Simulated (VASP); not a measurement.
# Ho2Sb2N (P-6m2) in VASP: further runs

The runs below take Ho2Sb2N through single point, relaxation of cell and atoms, with PBE.

Program: VASP 6.6.1. These are calculated values, not measurements. Logs are shortened: lines on timing, memory, paths and dates and some standing lists are left out, and cuts for length are marked.

## Step 1: The cell of the first run

The structure is hexagonal, space group P-6m2 (No. 187). Conventional cell: a = 4.156 Å, b = 4.156 Å, c = 7.749 Å, α = 90.00°, β = 90.00°, γ = 120.00°. Within 4.2 Å of Ho (site symmetry 3m) lie 6 Sb at 3.07 to 3.10 Å and 3 N at 3.10 Å and 8 Ho at 3.83 to 4.16 Å. Within 4.2 Å of Sb (site symmetry -6m2) lie 6 Ho at 3.07 Å and 2 N at 3.87 Å and 6 Sb at 4.16 Å. Sb (site symmetry -6m2) has 3 N at 2.40 Å and 6 Ho at 3.10 Å within 3.2 Å. N (site symmetry -6m2) has 3 Sb at 2.40 Å and 6 Ho at 3.10 Å within 3.2 Å.

The cell was generated, and may not be a known phase.

## Step 2: Single point, PBE

The input, INCAR:

```
  ALGO = Normal
  EDIFF = 1E-6
  ENCUT = 600
  GGA = PE
  GGA_COMPAT = F
  ISIF = 2
  ISMEAR = 0
  LASPH = T
  LCHARG = F
  LMAXMIX = 6
  LREAL = F
  LWAVE = F
  NBANDS = 24
  NELM = 200
  PREC = Accurate
  SIGMA = 0.2
```

The input, KPOINTS:

```
k-points
0
Gamma
  4 4 2
```

The input, POSCAR:

```
Ho2Sb2N
1.0
    4.1563898182     -0.0000000028      0.0000000000
   -2.0781949067      3.5995391720      0.0000000000
    0.0000000000      0.0000000000      7.7487778982
Ho Sb N
2 2 1
Direct
    0.0000000000      0.0000000000      0.7471447638
    0.0000000000      0.0000000000      0.2528552362
    0.6666666667      0.3333333333      0.5000000000
    0.3333333333      0.6666666667      0.0000000000
    0.6666666667      0.3333333333      0.0000000000
```

Potentials or basis: VASP PAW PBE potentials, release 64 (Ho_3, Sb, N), 4f in core.

Launch:

```console
$ cat potpaw_PBE.64/Ho_3/POTCAR potpaw_PBE.64/Sb/POTCAR potpaw_PBE.64/N/POTCAR > POTCAR
$ mpirun -np 1 vasp_std > vasp.out
```

OUTCAR:

```text
EDIFF = 1E-6
   ENCUT = 600
   GGA = PE
   ISIF = 2
   ISMEAR = 0
   LASPH = T
   LREAL = F
   NELM = 200
   PREC = Accurate

 ion  position               nearest neighbor table
   1  0.000  0.000  0.747-   3 3.07   3 3.07   3 3.07   4 3.10   4 3.10   4 3.10
   2  0.000  0.000  0.253-   3 3.07   3 3.07   3 3.07   4 3.10   4 3.10   4 3.10
   3  0.667  0.333  0.500-   1 3.07   2 3.07   1 3.07   2 3.07   1 3.07   2 3.07
   4  0.333  0.667  0.000-   5 2.40   5 2.40   5 2.40   1 3.10   2 3.10   2 3.10   1 3.10   2 3.10
                             1 3.10
   5  0.667  0.333  0.000-   4 2.40   4 2.40   4 2.40

  LATTYP: Found a hexagonal cell.
 ALAT       =     4.1563898182
 C/A-ratio  =     1.8643048985

  Lattice vectors:

 A1 = (   4.1563898182,  -0.0000000028,   0.0000000000)
 A2 = (  -2.0781949067,   3.5995391720,   0.0000000000)
 A3 = (   0.0000000000,   0.0000000000,   7.7487778982)

Analysis of symmetry for initial positions (statically):
=====================================================================
 Subroutine PRICEL returns:
 Original cell was already a primitive cell.

 Routine SETGRP: Setting up the symmetry group for a
 hexagonal supercell.

 Subroutine GETGRP returns: Found 12 space group operations
 (whereof 12 operations were pure point group operations)
 out of a pool of 24 trial point group operations.

The static configuration has the point symmetry D_3h.

Analysis of symmetry for dynamics (positions and initial velocities):
=====================================================================
 Subroutine PRICEL returns:
 Original cell was already a primitive cell.

 Routine SETGRP: Setting up the symmetry group for a
 hexagonal supercell.

 Subroutine GETGRP returns: Found 12 space group operations
 (whereof 12 operations were pure point group operations)
 out of a pool of 24 trial point group operations.

The dynamic configuration has the point symmetry D_3h.

 Subroutine INISYM returns: Found 12 space group operations
 (whereof 12 operations are pure point group operations),
 and found     1 'primitive' translations

----------------------------------------------------------------------------------------

                                     Primitive cell

  volume of cell :     115.9301

  direct lattice vectors                    reciprocal lattice vectors
     4.156389818 -0.000000003  0.000000000     0.240593410  0.138906670  0.000000000
    -2.078194907  3.599539172  0.000000000     0.000000000  0.277813340  0.000000000
     0.000000000  0.000000000  7.748777898     0.000000000  0.000000000  0.129052608

  length of vectors
     4.156389818  4.156389818  7.748777898     0.277813340  0.277813340  0.129052608

  position of ions in fractional coordinates (direct lattice)
     0.000000000  0.000000000  0.747144764
     0.000000000  0.000000000  0.252855236
     0.666666667  0.333333333  0.500000000
     0.333333333  0.666666667  0.000000000
     0.666666667  0.333333333  0.000000000

  ion indices of the primitive-cell ions
   primitive index   ion index
                 1           1
                 2           2
                 3           3
                 4           4
                 5           5

----------------------------------------------------------------------------------------

 KPOINTS: k-points

Automatic generation of k-mesh.
 Grid dimensions read from file:
 generate k-points for:    4    4    2

 Generating k-lattice:

  Cartesian coordinates                     Fractional coordinates (reciprocal lattice)
     0.060148353  0.034726667  0.000000000     0.250000000  0.000000000  0.000000000
     0.000000000  0.069453335  0.000000000     0.000000000  0.250000000  0.000000000
     0.000000000  0.000000000  0.064526304     0.000000000  0.000000000  0.500000000

  Length of vectors
     0.069453335  0.069453335  0.064526304

  Shift w.r.t. Gamma in fractional coordinates (k-lattice)
     0.000000000  0.000000000  0.000000000

 Subroutine IBZKPT returns following result:
 ===========================================

 Found      8 irreducible k-points:

 Following reciprocal coordinates:
            Coordinates               Weight
  0.000000  0.000000  0.000000      1.000000
  0.250000 -0.000000  0.000000      6.000000
  0.500000 -0.000000  0.000000      3.000000
  0.250000  0.250000  0.000000      6.000000
  0.000000  0.000000  0.500000      1.000000
  0.250000 -0.000000  0.500000      6.000000
  0.500000 -0.000000  0.500000      3.000000
  0.250000  0.250000  0.500000      6.000000
   k-points           NKPTS =      8   k-points in BZ     NKDIM =      8   number of bands    NBANDS=     24
   number of dos      NEDOS =    301   number of ions     NIONS =      5
   total plane-waves  NPLWV =  82944
   dimension x,y,z NGX =    36 NGY =   36 NGZ =   64
   dimension x,y,z NGXF=    72 NGYF=   72 NGZF=  128
   ions per type =               2   2   1
   NGX,Y,Z   is equivalent  to a cutoff of  14.40, 14.40, 13.73 a.u.
[... 47 lines left out ...]
 NGX is ok and might be reduce to    36
   NGX = 17   NGY = 17   NGZ = 31

 number of electron      32.9999999 magnetization

 Free energy of the ion-electron system (eV)
  ---------------------------------------------------
  ext. energy  EPLUGINS =         0.00000000
  ---------------------------------------------------
  free energy    TOTEN  =       -27.32158768 eV

  energy without entropy =      -27.25584201  energy(sigma->0) =      -27.28871484

 E-fermi :   5.7692     XC(G=0): -10.3201

 val. band max:        5.7546784704   @ k =   0.2500   0.2500   0.5000
 cond. band min:       5.7937592971   @ k =   0.2500   0.2500   0.0000
 fundamental gap:      0.0390808267
 Fermi energy:         5.7691947815

 k-point     1 :       0.0000    0.0000    0.0000
  band No.  band energies     occupation
      1     -18.5006      2.00000
      2     -18.3829      2.00000
      3     -18.3829      2.00000
      4     -18.3666      2.00000
      5     -18.3666      2.00000
      6     -18.3230      2.00000
[... 16 lines left out ...]
     23       8.5706      0.00000
     24       9.0856      0.00000

 k-point     2 :       0.2500   -0.0000    0.0000
  band No.  band energies     occupation
      1     -18.4808      2.00000
      2     -18.4438      2.00000
      3     -18.4188      2.00000
      4     -18.3969      2.00000
      5     -18.3779      2.00000
      6     -18.3136      2.00000
[... 16 lines left out ...]
     23       8.9499      0.00000
     24       8.9973      0.00000

 k-point     3 :       0.5000   -0.0000    0.0000
  band No.  band energies     occupation
      1     -18.5045      2.00000
      2     -18.4702      2.00000
      3     -18.4598      2.00000
      4     -18.4109      2.00000
      5     -18.3892      2.00000
      6     -18.3042      2.00000
[... 16 lines left out ...]
     23       9.7978      0.00000
     24       9.8296      0.00000

 k-point     4 :       0.2500    0.2500    0.0000
  band No.  band energies     occupation
      1     -18.4813      2.00000
      2     -18.4600      2.00000
      3     -18.4501      2.00000
      4     -18.4342      2.00000
      5     -18.4096      2.00000
      6     -18.3043      2.00000
[... 16 lines left out ...]
     23       9.6203      0.00000
     24       9.7999      0.00000

 k-point     5 :       0.0000    0.0000    0.5000
  band No.  band energies     occupation
      1     -18.4130      2.00000
      2     -18.4129      2.00000
      3     -18.3751      2.00000
      4     -18.3751      2.00000
      5     -18.3744      2.00000
      6     -18.3744      2.00000
[... 16 lines left out ...]
     23       8.3917      0.00000
     24       8.3917      0.00000

 k-point     6 :       0.2500   -0.0000    0.5000
  band No.  band energies     occupation
      1     -18.4340      2.00000
      2     -18.4314      2.00000
      3     -18.3991      2.00000
      4     -18.3946      2.00000
      5     -18.3877      2.00000
      6     -18.3872      2.00000
[... 16 lines left out ...]
     23       9.1021      0.00000
     24       9.1541      0.00000

 k-point     7 :       0.5000   -0.0000    0.5000
  band No.  band energies     occupation
      1     -18.4888      2.00000
      2     -18.4859      2.00000
      3     -18.4002      2.00000
      4     -18.3999      2.00000
      5     -18.3860      2.00000
      6     -18.3797      2.00000
[... 16 lines left out ...]
     23       9.8065      0.00000
     24       9.8335      0.00000

 k-point     8 :       0.2500    0.2500    0.5000
  band No.  band energies     occupation
      1     -18.4670      2.00000
      2     -18.4646      2.00000
      3     -18.4222      2.00000
      4     -18.4218      2.00000
      5     -18.3860      2.00000
      6     -18.3795      2.00000
[... 16 lines left out ...]
     23       9.7311      0.00000
     24       9.8753      0.00000

------------------------ aborting loop because EDIFF is reached ----------------------------------------

  FORCE on cell =-STRESS in cart. coord.  units (eV):
  Direction    XX          YY          ZZ          XY          YZ          ZX
  --------------------------------------------------------------------------------------
  -------------------------------------------------------------------------------------
  Total        0.0943859      0.0943859      0.2782246     -0.0000000      0.0000000     -0.0000000
  in kB        1.3044318      1.3044318      3.8451181     -0.0000000      0.0000000     -0.0000000
  external PRESSURE =       2.1513272 kB  Pullay stress =       0.0000000 kB

 VOLUME and BASIS-vectors are now :
 -----------------------------------------------------------------------------
  energy-cutoff  :      600.00
  volume of cell :      115.93
      direct lattice vectors                 reciprocal lattice vectors
     4.156389818 -0.000000003  0.000000000     0.240593410  0.138906670  0.000000000
    -2.078194907  3.599539172  0.000000000     0.000000000  0.277813340  0.000000000
     0.000000000  0.000000000  7.748777898     0.000000000  0.000000000  0.129052608

 POSITION                                       TOTAL-FORCE (eV/Angst)
 -----------------------------------------------------------------------------------
      0.00000      0.00000      5.78946         0.000000     -0.000000      0.026760
      0.00000      0.00000      1.95932         0.000000     -0.000000     -0.026760
      2.07819      1.19985      3.87439         0.000000     -0.000000      0.000000
      0.00000      2.39969      0.00000        -0.000000     -0.000000      0.000000
      2.07819      1.19985      0.00000        -0.000000      0.000000      0.000000
 -----------------------------------------------------------------------------------
    total drift:                               -0.000000      0.000000      0.000000

  FREE ENERGIE OF THE ION-ELECTRON SYSTEM (eV)
  ---------------------------------------------------
  free  energy   TOTEN  =       -27.3215876788 eV

  energy  without entropy=      -27.2558420054  energy(sigma->0) =      -27.28871484
```

It took 44 s on 1 thread of Intel Xeon Platinum 8488C (Sapphire Rapids), shared host; peak memory 0.28 GiB.

What came out:

| Quantity | Value |
| --- | --- |
| Free energy | -27.3216 eV |
| Pressure | 0.2 GPa |
| Largest force | 0.027 eV/Å |
| Band gap on the k mesh | zero (an odd number of electrons rules out a gap without spin polarisation) |

Forces on the atoms (eV/Å):
```
Ho   0.000  0.000  0.027
Ho   0.000  0.000 -0.027
Sb   0.000  0.000  0.000
Sb   0.000  0.000  0.000
N    0.000  0.000  0.000
```

Stress tensor (GPa, compression positive):
```
0.13 0.00 0.00
0.00 0.13 0.00
0.00 0.00 0.38
```

Caveat: the k points lie up to 0.44 Å⁻¹ apart, too coarse for converged energies and pressures of a metal; spin-orbit coupling is left out, which moves the levels of the heavy elements; the 4f electrons are frozen in the core, so they carry no moment and show no levels; the run has no spin polarisation. With open d or f shells a metallic result of PBE can be an artefact of self-interaction; +U or a hybrid may open a gap.

## Step 3: Single point, PBE

This run uses another cell than the first one, of 25.80 Å³/atom.

The input, INCAR:

```
SYSTEM = Ho2Sb2N
  ALGO = Normal
  EDIFF = 1E-6
  ENCUT = 600
  GGA = PE
  GGA_COMPAT = .FALSE.
  ISIF = 2
  ISMEAR = 0
  LASPH = .TRUE.
  LCHARG = .FALSE.
  LMAXMIX = 6
  LREAL = .FALSE.
  LWAVE = .FALSE.
  NBANDS = 24
  NELM = 200
  PREC = Accurate
  SIGMA = 0.2
```

The input, KPOINTS:

```
k-points
0
G
  4 4 3
  0 0 0
```

The input, POSCAR:

```
Ho2Sb2N
1.0
    4.2559946566     -0.0000000028      0.0000000000
   -2.1279973259      3.6857994924      0.0000000000
    0.0000000000      0.0000000000      8.2228658682
Ho Sb N
2 2 1
Direct
    0.6666666667      0.3333333333      0.7317219091
    0.6666666667      0.3333333333      0.2682780909
    0.0000000000      0.0000000000      0.0000000000
    0.0000000000      0.0000000000      0.5000000000
    0.6666666667      0.3333333333      0.0000000000
```

Potentials or basis: VASP PAW PBE potentials, release 64 (Ho_3, Sb, N), 4f in core.

Launch:

```console
$ cat potpaw_PBE.64/Ho_3/POTCAR potpaw_PBE.64/Sb/POTCAR potpaw_PBE.64/N/POTCAR > POTCAR
$ mpirun -np 1 vasp_std > vasp.out
```

Run time: 54 s. Hardware: 1 thread of Intel Xeon Platinum 8488C (Sapphire Rapids), shared host; peak memory 0.29 GiB.

The run converged. Its results:

* Free energy: -28.2065 eV
* Pressure: 0.9 GPa
* Largest force: 0.030 eV/Å
* Band gap on the k mesh: zero (an odd number of electrons rules out a gap without spin polarisation)

Forces in eV/Å, atoms in the order of the input:
```
Ho   0.000  0.000 -0.030
Ho   0.000  0.000  0.030
Sb   0.000  0.000  0.000
Sb   0.000  0.000  0.000
N    0.000  0.000  0.000
```

Stress tensor (GPa, compression positive):
```
0.60 0.00 0.00
0.00 0.60 0.00
0.00 0.00 1.43
```

Levels at points of the mesh, in eV from the Fermi level:
```
           k point  band 14  band 15  band 16  band 17  band 18  band 19
(0.00, 0.00, 0.00)    -0.86    -0.86     0.34     0.41     1.25     1.25
(0.50, 0.00, 0.00)    -2.83    -1.03    -0.98     0.36     0.65     1.53
```

Caveat: the k points lie up to 0.43 Å⁻¹ apart, too coarse for converged energies and pressures of a metal; spin-orbit coupling is left out, which moves the levels of the heavy elements; the 4f electrons are frozen in the core, so they carry no moment and show no levels; the run has no spin polarisation.

## Step 4: Relaxation of cell and atoms, PBE

This run uses another cell than the first one, of 23.38 Å³/atom.

The input, INCAR:

```
ALGO = Normal
EDIFF = 1E-7
EDIFFG = -0.08
ENCUT = 600
GGA = PE
GGA_COMPAT = F
IBRION = 2
ISIF = 3
ISMEAR = 0
LASPH = T
LCHARG = F
LMAXMIX = 6
LREAL = F
LWAVE = F
NELM = 200
NELMIN = 4
NSW = 36
PREC = Accurate
SIGMA = 0.2
```

The input, KPOINTS:

```
k-points
0
Gamma
  4 4 3
```

The input, POSCAR:

```
Ho2Sb2N
1.0
    4.3274606100      0.0000000000      0.0000000000
   -2.1637303000      3.7476908200      0.0000000000
    0.0000000000      0.0000000000      7.2095602900
Ho Sb N
2 2 1
Direct
    0.6666666700      0.3333333300      0.6723608700
    0.6666666700      0.3333333300      0.3276391300
    0.0000000000      0.0000000000      0.0000000000
    0.0000000000      0.0000000000      0.5000000000
    0.6666666700      0.3333333300      0.0000000000
```

Launch:

```console
$ cat potpaw_PBE.64/Ho_3/POTCAR potpaw_PBE.64/Sb/POTCAR potpaw_PBE.64/N/POTCAR > POTCAR
$ mpirun -np 1 vasp_std > vasp.out
```

Run time: 4.6 min. Hardware: 1 thread of Intel Xeon Platinum 8488C (Sapphire Rapids), shared host; peak memory 0.3 GiB.

The run converged. Its results:

| Quantity | Value |
| --- | --- |
| Free energy | -28.2078 eV |
| Relaxed volume | 26.22 Å³/atom |
| Relaxed cell | a = 4.278 Å, b = 4.278 Å, c = 8.270 Å, α = 90.00°, β = 90.00°, γ = 120.00° |
| Space group after relaxing (to 0.1 Å) | P-6m2 (No. 187) |
| Energy gained by relaxing | 813.1 meV/atom |
| Ionic steps | 8 |
| Pressure after relaxing | -0.2 GPa |
| Largest force after relaxing | 0.041 eV/Å |
| Band gap on the k mesh | zero (an odd number of electrons rules out a gap without spin polarisation) |

Forces in eV/Å, atoms in the order of the input:
```
Ho   0.000  0.000 -0.041
Ho   0.000  0.000  0.041
Sb   0.000  0.000  0.000
Sb   0.000  0.000  0.000
N    0.000  0.000  0.000
```

Stress tensor (GPa, compression positive):
```
-0.24  0.00  0.00
 0.00 -0.24  0.00
 0.00  0.00 -0.12
```

Step by step:
| step | energy change (eV) | largest force (eV/Å) | pressure (GPa) | volume (Å³) |
| --- | --- | --- | --- | --- |
| 1 | 0.0000 | 7.5630 | 13.19 | 116.92 |
| 2 | -3.4724 | 1.2325 | -5.57 | 152.57 |
| 3 | -3.4925 | 1.5659 | -4.93 | 149.31 |
| 4 | -3.7591 | 1.2068 | 2.21 | 135.04 |
| 5 | -3.8118 | 0.2667 | -0.23 | 138.85 |
| 6 | -3.9731 | 0.1797 | -0.35 | 135.35 |
| 7 | -4.0589 | 0.0116 | -0.04 | 129.69 |
| 8 | -4.0654 | 0.0412 | -0.20 | 131.09 |

Final structure:
```
CELL_PARAMETERS angstrom
4.27819 0.00000 0.00000
-2.13909 3.70502 0.00000
0.00000 0.00000 8.27015
ATOMIC_POSITIONS crystal
Ho 0.66667 0.33333 0.73250
Ho 0.66667 0.33333 0.26750
Sb 0.00000 0.00000 0.00000
Sb 0.00000 0.00000 0.50000
N 0.66667 0.33333 0.00000
```

Levels at points of the mesh, in eV from the Fermi level:
| k point | band 12 | band 13 | band 14 | band 15 | band 16 | band 17 | band 18 | band 19 | band 20 |
| --- | --- | --- | --- | --- | --- | --- | --- | --- | --- |
| (0.00, 0.00, 0.00) | -3.93 | -2.87 | -0.83 | -0.83 | 0.31 | 0.39 | 1.23 | 1.23 | 1.47 |
| (0.50, 0.00, 0.00) | -3.47 | -2.86 | -2.80 | -1.02 | -0.95 | 0.36 | 0.65 | 1.53 | 3.10 |

Caveat: the k points lie up to 0.42 Å⁻¹ apart in the final cell, too coarse for converged energies and pressures of a metal; spin-orbit coupling is left out, which moves the levels of the heavy elements; the 4f electrons are frozen in the core, so they carry no moment and show no levels; the run has no spin polarisation; the relaxation stopped at a loose force limit of 0.08 eV/Å, so its end isn't a converged minimum. With open d or f shells a metallic result of PBE can be an artefact of self-interaction; +U or a hybrid may open a gap.

## Step 5: The runs side by side

| task | cell | k mesh | gap on the mesh (eV) | pressure (GPa) | largest force (eV/Å) |
| --- | --- | --- | --- | --- | --- |
| single point | a = 4.156, b = 4.156, c = 7.749 Å, angles 90.0, 90.0, 120.0°, 5 atoms, atomic positions A | 4 × 4 × 2 | none | 0.2 | 0.03 |
| single point | a = 4.256, b = 4.256, c = 8.223 Å, angles 90.0, 90.0, 120.0°, 5 atoms, atomic positions B | 4 × 4 × 3 | none | 0.9 | 0.03 |
| relaxation of cell and atoms | relaxed from a = 4.327, b = 4.327, c = 7.210 Å, angles 90.0, 90.0, 120.0°, 5 atoms, atomic positions C | 4 × 4 × 3 | none | -0.2 | 0.04 |

Alike in all rows: level PBE; potentials or basis VASP PAW PBE potentials, release 64 (Ho_3, Sb, N), 4f in core; no spin polarisation; cutoff (eV) 600; smearing gaussian 0.2 eV.

Caveats: all runs use coarse meshes; spin-orbit coupling is left out, which moves the levels of the heavy elements; the 4f electrons are frozen in the core, so they carry no moment and show no levels; the run has no spin polarisation; the relaxation stopped at a loose force limit of 0.08 eV/Å, so its end isn't a converged minimum (at least some runs).

Absolute energies hang on the potentials; compare differences alone.

The gap in the log of VASP goes by the Fermi energy; the results here count the filled bands.